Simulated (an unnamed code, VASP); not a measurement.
Two plane-wave programs on TaN

```
Ta N
1.0
     2.93800    0.00000    0.00000
    -1.46900    2.54438    0.00000
     0.00000    0.00000    2.88300
Ta N
1 1
Direct
  0.42176 0.84353 0.34391
  0.00000 0.00000 0.00000
```

Alike in both runs: task single point; functional PBEsol; k mesh 18 × 18 × 16; occupations gaussian, width 0.15 eV; no spin polarisation.

|  | VASP | unnamed code |
| --- | --- | --- |
| version | VASP 6.6.1 | unnamed code |
| potentials or method | VASP PAW PBE potentials, release 64 (Ta_pv, N) | scalar-relativistic, plane waves, PAW |
| plane-wave cutoff (eV) | 520 | 420 |
| valence electrons in the cell | 16 | 18 |

```csv
,VASP,unnamed code,unnamed code less VASP
gap on the k mesh at the Fermi level (eV),none,none,-
rms of the force components (eV/Å),5.266,5.149,-0.1165
```

VASP's potentials were made for PBE, not for PBEsol. Atom by atom the forces differ by 0.117 eV/Å (rms over components). A gap of «none» marks a metal or a gap that the smearing closes. VASP's potentials hold 16 valence electrons a cell and the unnamed code's 18, so a difference there can come from the potentials and not from the codes.

Neither program's run includes spin-orbit coupling.

Run times:

|  | VASP | unnamed code |
| --- | --- | --- |
| wall time | not given | 41 s |
| run on | 1 core | 1 thread |
| processor | Intel Xeon 8259CL | Intel Xeon Platinum 8259CL (Skylake/Cascade Lake) |
| launch command | `mpirun -np 1 vasp_std > vasp.out` | `dft run input.yaml --threads 1 --pin off --max-ram 2560MiB --backend cpu --events-out ev --progress --plain --runs-dir out` |

Each time is that of a single run on a shared host, so it is rough. A time includes anything else that the run computed. The unnamed code was a development build. These times show the scale of the cost.
